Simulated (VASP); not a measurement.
# Ti8AlN6 (a cell with a defect) in VASP: single point with LDA

Aim: the single point of Ti8AlN6 (a cell with a defect) with LDA.

Program: VASP 6.6.1. These are calculated values, not measurements. Logs are shortened: lines on timing, memory, paths and dates and some standing lists are left out, and cuts for length are marked.

**1. The cell of the first run**

The cell holds a defect, 15 atoms: a = 6.006 Å, b = 6.006 Å, c = 6.006 Å, α = 60.00°, β = 60.00°, γ = 60.00°.

**2. Single point, LDA**

Contents of INCAR:

```
ALGO = Normal ; EDIFF = 1E-6
ENCUT = 520 ; GGA_COMPAT = False
ISIF = 2 ; ISMEAR = 1
LASPH = True ; LCHARG = False
LREAL = False ; LWAVE = False
NBANDS = 78 ; NELM = 120
PREC = Accurate ; SIGMA = 0.1
```

Contents of KPOINTS:

```
k-points
0
Gamma
  4 4 4
```

Contents of POSCAR:

```
Ti8AlN6
1.0
    0.0000000000      4.2465873400      4.2465873400
    4.2465873400      0.0000000000      4.2465873400
    4.2465873400      4.2465873400      0.0000000000
Ti Al N
8 1 6
Direct
   -0.0147913200     -0.0138549400      0.0299112100
   -0.0147928000     -0.0138528300      0.5060970900
    0.0015934100      0.5090902400     -0.0016607700
   -0.0554073500      0.5928483600      0.4849606000
    0.5080145000      0.0027807900     -0.0017164900
    0.5909456800     -0.0541274000      0.4852717000
    0.5032311100      0.5045315100      0.0039162300
    0.5032288300      0.5045317000      0.4956827300
    0.1850081200      0.1870279900      0.5676581800
    0.2549767300      0.7607418400      0.2458220800
    0.2555414800      0.7728314100      0.7394939100
    0.7594775900      0.2561151200      0.2458844200
    0.7719556200      0.2567445500      0.7393304400
    0.7443391600      0.7455958300      0.2282320400
    0.7443394200      0.7455966600      0.7891945900
```

Potentials or basis: VASP PAW LDA potentials, release 64 (Ti_sv, Al, N).

The run is started by

```
> cat potpaw_LDA.64/Ti_sv/POTCAR potpaw_LDA.64/Al/POTCAR potpaw_LDA.64/N/POTCAR > POTCAR
> mpirun -np 1 vasp_std > vasp.out
```

OUTCAR:

```text
EDIFF = 1E-6
   ENCUT = 520
   ISIF = 2
   ISMEAR = 1
   LASPH = True
   LREAL = False
   NELM = 120
   PREC = Accurate

 ion  position               nearest neighbor table
   1  0.985  0.986  0.030-  14 2.06  10 2.07  12 2.07  11 2.15  13 2.16   9 2.32   4 2.56   6 2.57
                             2 2.86   3 2.91   5 2.92
   2  0.985  0.986  0.506-  15 2.06  10 2.07  12 2.07  11 2.15  13 2.16   9 2.32   4 2.56   6 2.57
                             1 2.86   3 2.91   5 2.92
   3  0.002  0.509  0.998-  14 1.99  15 1.99  12 2.10  11 2.20   1 2.91   2 2.91
   4  0.945  0.593  0.485-  14 2.00  15 2.00   9 2.06  10 2.08   6 2.12  13 2.22   1 2.56   2 2.56
                             7 2.92   8 2.92
   5  0.508  0.003  0.998-  15 1.99  14 1.99  10 2.10  13 2.20   2 2.92   1 2.92
   6  0.591  0.946  0.485-  14 2.00  15 2.00   9 2.07  12 2.08   4 2.12  11 2.21   2 2.57   1 2.57
                             7 2.92   8 2.92
   7  0.503  0.505  0.004-  15 2.05  10 2.12  12 2.12  11 2.18  13 2.18   6 2.92   4 2.92   9 3.08

   8  0.503  0.505  0.496-  14 2.05  10 2.12  12 2.12  11 2.18  13 2.18   6 2.92   4 2.92   9 3.08

   9  0.185  0.187  0.568-  13 2.06  11 2.06   4 2.06   6 2.07   2 2.32   1 2.32   7 3.08   8 3.08

  10  0.255  0.761  0.246-   1 2.07   2 2.07   4 2.08   5 2.10   8 2.12   7 2.12
  11  0.256  0.773  0.739-   9 2.06   2 2.15   1 2.15   8 2.18   7 2.18   3 2.20   6 2.21
  12  0.759  0.256  0.246-   2 2.07   1 2.07   6 2.08   3 2.10   7 2.12   8 2.12
  13  0.772  0.257  0.739-   9 2.06   2 2.16   1 2.16   7 2.18   8 2.18   5 2.20   4 2.22
  14  0.744  0.746  0.228-   5 1.99   3 1.99   4 2.00   6 2.00   8 2.05   1 2.06
  15  0.744  0.746  0.789-   5 1.99   3 1.99   4 2.00   6 2.00   7 2.05   2 2.06

  LATTYP: Found a face centered cubic cell.
 ALAT       =     8.4931746800

  Lattice vectors:

 A1 = (   0.0000000000,   4.2465873400,   4.2465873400)
 A2 = (   4.2465873400,   0.0000000000,   4.2465873400)
 A3 = (   4.2465873400,   4.2465873400,   0.0000000000)

Analysis of symmetry for initial positions (statically):
=====================================================================
 Subroutine PRICEL returns:
 Original cell was already a primitive cell.

 Routine SETGRP: Setting up the symmetry group for a
 face centered cubic supercell.

 Subroutine GETGRP returns: Found  1 space group operations
 (whereof  1 operations were pure point group operations)
 out of a pool of 48 trial point group operations.

The static configuration has the point symmetry C_1 .

Analysis of symmetry for dynamics (positions and initial velocities):
=====================================================================
 Subroutine PRICEL returns:
 Original cell was already a primitive cell.

 Routine SETGRP: Setting up the symmetry group for a
 face centered cubic supercell.

 Subroutine GETGRP returns: Found  1 space group operations
 (whereof  1 operations were pure point group operations)
 out of a pool of 48 trial point group operations.

The dynamic configuration has the point symmetry C_1 .

 Subroutine INISYM returns: Found  1 space group operations
 (whereof  1 operations are pure point group operations),
 and found     1 'primitive' translations

----------------------------------------------------------------------------------------

                                     Primitive cell

  volume of cell :     153.1617

  direct lattice vectors                    reciprocal lattice vectors
     0.000000000  4.246587340  4.246587340    -0.117741603  0.117741603  0.117741603
     4.246587340  0.000000000  4.246587340     0.117741603 -0.117741603  0.117741603
     4.246587340  4.246587340  0.000000000     0.117741603  0.117741603 -0.117741603

  length of vectors
     6.005581410  6.005581410  6.005581410     0.203934438  0.203934438  0.203934438

  position of ions in fractional coordinates (direct lattice)
     0.985208680  0.986145060  0.029911210
     0.985207200  0.986147170  0.506097090
     0.001593410  0.509090240  0.998339230
     0.944592650  0.592848360  0.484960600
     0.508014500  0.002780790  0.998283510
     0.590945680  0.945872600  0.485271700
     0.503231110  0.504531510  0.003916230
     0.503228830  0.504531700  0.495682730
     0.185008120  0.187027990  0.567658180
[... 38 lines left out ...]
     0.029435401  0.029435401 -0.029435401     0.000000000  0.000000000  0.250000000

  Length of vectors
     0.050983610  0.050983610  0.050983610

  Shift w.r.t. Gamma in fractional coordinates (k-lattice)
     0.000000000  0.000000000  0.000000000

 Subroutine IBZKPT returns following result:
 ===========================================

 Found     36 irreducible k-points:

 Following reciprocal coordinates:
            Coordinates               Weight
  0.000000  0.000000  0.000000      1.000000
  0.250000  0.000000  0.000000      2.000000
  0.000000  0.250000  0.000000      2.000000
  0.000000  0.000000  0.250000      2.000000
  0.250000  0.250000  0.250000      2.000000
  0.500000  0.000000  0.000000      1.000000
[... 16 lines left out ...]
  0.250000  0.500000  0.500000      2.000000
  0.500000  0.000000  0.250000      2.000000
 [... further k-points ...]
   k-points           NKPTS =     36   k-points in BZ     NKDIM =     36   number of bands    NBANDS=     78
   number of dos      NEDOS =    301   number of ions     NIONS =     15
   total plane-waves  NPLWV = 110592
   dimension x,y,z NGX =    48 NGY =   48 NGZ =   48
   dimension x,y,z NGXF=    96 NGYF=   96 NGZF=   96
   ions per type =               8   1   6
   NGX,Y,Z   is equivalent  to a cutoff of  13.29, 13.29, 13.29 a.u.
   NGXF,Y,Z  is equivalent  to a cutoff of  26.57, 26.57, 26.57 a.u.
 SYSTEM =  unknown system
   PREC   = accura    normal or accurate (medium, high low for compatibility)
   ISTART =      0    job   : 0-new  1-cont  2-samecut
   ICHARG =      2    charge: 1-file 2-atom 10-const
   ISPIN  =      1    spin polarized calculation?
   LNONCOLLINEAR =      F non collinear calculations
   LSORBIT =      F    spin-orbit coupling
   LASPH  =      T    aspherical Exc in radial PAW
   ENCUT  =  520.0 eV  38.22 Ry    6.18 a.u.  11.17 11.17 11.17*2*pi/ulx,y,z
   NELM   =    120;   NELMIN=  2; NELMDL= -5     # of ELM steps
   EDIFF  = 0.1E-05   stopping-criterion for ELM
   LREAL  =      F    real-space projection
   EDIFFG = 0.1E-04   stopping-criterion for IOM
   NSW    =      0    number of steps for IOM
   IBRION =     -1    ionic relax: 0-MD 1-quasi-New 2-CG
   NFREE  =      0    steps in history (QN), initial steepest desc. (CG)
   ISIF   =      2    stress and relaxation
   ISYM   =      2    0-nonsym 1-usesym 2-fastsym
   POTIM  = 0.5000    time-step for ionic-motion
   TEBEG  =    0.0;   TEEND  =   0.0 temperature during run
   PSTRESS=    0.0 pullay stress
   NELECT =     129.0000    total number of electrons
   NUPDOWN=      -1.0000    fix difference up-down
   EMIN   =  10.00;   EMAX   =-10.00  energy-range for DOS
   EFERMI =   0.00;   METHOD = LEGACY
   ISMEAR =     1;   SIGMA  =   0.10  broadening in eV -4-tet -1-fermi 0-gaus
   EFERMI_NEDOS =   21; number of points for ismear=-14 and -15
   IALGO  =     38    algorithm
   IMIX   =      4    mixing-type and parameters
     AMIX     =   0.40;   BMIX     =  1.00
     AMIX_MAG =   1.60;   BMIX_MAG =  1.00
  volume/ion in A,a.u.               =      10.21        68.91
  Fermi-wavevector in a.u.,A,eV,Ry     =   1.546042  2.921596 32.521277  2.390246
  Thomas-Fermi vector in A             =   2.651335
   LORBIT       =      0    0 simple, 1 ext, 2 COOP (PROOUT), +10 PAW based schemes
   GGA     = CA    functional components
   LHFCALC =     F    Hartree Fock is set to
   AEXX    =    0.0000 exact exchange contribution
   IVDW    =     0    specifies the selected vdW correction
   LEPSILON=     F    determine dielectric tensor
   LRPA    =     F    only Hartree local field effects (RPA)
 non-spin polarized calculation
 Methfessel and Paxton  Order N= 1 SIGMA  =   0.10
  energy-cutoff  :      520.00
  volume of cell :      153.16
 maximum number of plane-waves:      4156
 NGX is ok and might be reduce to    48
   NGX = 23   NGY = 23   NGZ = 23

 number of electron     129.0000001 magnetization

 Free energy of the ion-electron system (eV)
  ---------------------------------------------------
  ext. energy  EPLUGINS =         0.00000000
  ---------------------------------------------------
  free energy    TOTEN  =      -145.23918683 eV

  energy without entropy =     -145.23533040  energy(sigma->0) =     -145.23790135

 E-fermi :  11.0923     XC(G=0): -13.0973

 val. band max:       11.0920066885   @ k =   0.2500  -0.2500  -0.2500
 cond. band min:      11.0936247299   @ k =   0.5000  -0.2500  -0.2500
 fundamental gap:      0.0016180414
 Fermi energy:        11.0922773991

 k-point     1 :       0.0000    0.0000    0.0000
  band No.  band energies     occupation
      1     -45.7886      2.00000
      2     -45.7489      2.00000
      3     -45.4775      2.00000
      4     -45.4339      2.00000
      5     -45.3607      2.00000
      6     -45.3126      2.00000
[... 1885 lines left out ...]
     75      12.9291     -0.00000
     76      12.9876     -0.00000

 [... further k-points ...]

 [bands above 76 left out]

------------------------ aborting loop because EDIFF is reached ----------------------------------------

  FORCE on cell =-STRESS in cart. coord.  units (eV):
  Direction    XX          YY          ZZ          XY          YZ          ZX
  --------------------------------------------------------------------------------------
  -------------------------------------------------------------------------------------
  Total       16.7630916     16.7629449      0.3198422     -6.8111741     -0.0342545      0.0346855
  in kB      175.3535341    175.3519992      3.3457703    -71.2495927     -0.3583253      0.3628339
  external PRESSURE =     118.0171012 kB  Pullay stress =       0.0000000 kB

 VOLUME and BASIS-vectors are now :
 -----------------------------------------------------------------------------
  energy-cutoff  :      520.00
  volume of cell :      153.16
      direct lattice vectors                 reciprocal lattice vectors
     0.000000000  4.246587340  4.246587340    -0.117741603  0.117741603  0.117741603
     4.246587340  0.000000000  4.246587340     0.117741603 -0.117741603  0.117741603
     4.246587340  4.246587340  0.000000000     0.117741603  0.117741603 -0.117741603

 POSITION                                       TOTAL-FORCE (eV/Angst)
 -----------------------------------------------------------------------------------
      4.31477      4.31080      8.37153        -0.001384     -0.009749     -0.221304
      6.33695      6.33295      8.37153         0.009487      0.001212     -0.221736
      6.40143      4.24630      2.16866         0.348892     -0.348713     -0.042012
      4.57701      6.07072      6.52888         0.193692     -0.193676     -0.008315
      4.25111      6.39663      2.16914        -0.345136      0.345385     -0.037699
      6.07748      4.57025      6.52623        -0.186597      0.186783      0.003964
      2.15917      2.15365      4.27955         0.007191      0.014900      0.361502
      4.24750      4.24197      4.27954        -0.014971     -0.007174      0.361629
      3.20484      3.19626      1.57988        -0.017757      0.017783     -0.132236
      4.27446      2.12669      4.31334         0.045577     -0.045507     -0.068074
      6.42222      4.22550      4.36708         0.003022     -0.003153     -0.012176
      2.13178      4.26936      4.31280        -0.046919      0.047003     -0.073142
      4.22992      6.41781      4.36847         0.001121     -0.001225     -0.018717
      4.13545      4.13011      6.32714         0.052494      0.048660      0.054142
      6.51763      6.51229      6.32714        -0.048713     -0.052530      0.054172
 -----------------------------------------------------------------------------------
    total drift:                                0.000941     -0.000892     -0.000170

  FREE ENERGIE OF THE ION-ELECTRON SYSTEM (eV)
  ---------------------------------------------------
  free  energy   TOTEN  =      -145.2391868295 eV

  energy  without entropy=     -145.2353303999  energy(sigma->0) =     -145.23790135
```

Wall time 24 min (1 thread of Oxide Virtual Turin-like, shared host); peak memory 0.43 GiB.

Results:

```
Free energy            : -145.2392 eV
Pressure               : 11.8 GPa
Largest force          : 0.495 eV/Å
Band gap on the k mesh : zero (an odd number of electrons rules out a gap without spin polarisation)
```

Forces in eV/Å, atoms in the order of the input:
```
Ti  -0.001 -0.010 -0.221
Ti   0.009  0.001 -0.222
Ti   0.349 -0.349 -0.042
Ti   0.194 -0.194 -0.008
Ti  -0.345  0.345 -0.038
Ti  -0.187  0.187  0.004
Ti   0.007  0.015  0.362
Ti  -0.015 -0.007  0.362
Al  -0.018  0.018 -0.132
N    0.046 -0.046 -0.068
N    0.003 -0.003 -0.012
N   -0.047  0.047 -0.073
N    0.001 -0.001 -0.019
N    0.052  0.049  0.054
N   -0.049 -0.053  0.054
```

Stress tensor (GPa, compression positive):
```
17.54 -7.12  0.04
-7.12 17.54 -0.04
 0.04 -0.04  0.33
```
